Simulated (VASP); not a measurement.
Crystal: CsH.

```
Cs H
1.0
     0.00000    3.42382    3.42382
     3.42382    0.00000    3.42382
     3.42382    3.42382    0.00000
Cs H
1 1
Direct
  0.00000 0.00000 0.00000
  0.25000 0.25000 0.25000
```

This cell differs from its parent crystal: volume changed by -6%.

Base run:

```yaml
Program: VASP 6.6.1
Functional: PBE
Potentials_or_basis: VASP PAW PBE potentials, release 64 (Cs_sv, H)
Cutoff: 500 eV
k_mesh: 6 × 6 × 6
Occupations: gaussian, width 0.01 eV
Spin: no spin polarisation
```

Its results: band gap on the k mesh 2.84 eV, indirect (least direct gap 2.88 eV); pressure 0.5 GPa.

**Question.** The run is repeated on the same cell with these changes: functional from PBE to r2SCAN; cutoff from 500 eV to 550 eV. What comes out?

**Answer.** Band gap on the k mesh 3.10 eV, indirect (least direct gap 3.14 eV); pressure 0.5 GPa.

r2SCAN gives the wider gap, since meta-GGAs in the generalised Kohn-Sham scheme recover part of the derivative discontinuity.

Caveats: spin-orbit coupling is left out, which moves the levels of the heavy elements; the PAW data sets were made with another functional, which shifts forces and pressure a little (some runs).

A k mesh can miss the band edges.

Wall time of the runs with 2 atoms in the input: PBE single point, 40 s; r2SCAN single point, 3.2 min. They ran on one MPI rank of Intel Xeon 8259CL. Launch command: `mpirun -np 1 vasp_std > vasp.out`. This isn't a like-for-like benchmark. The hosts were shared with other jobs.
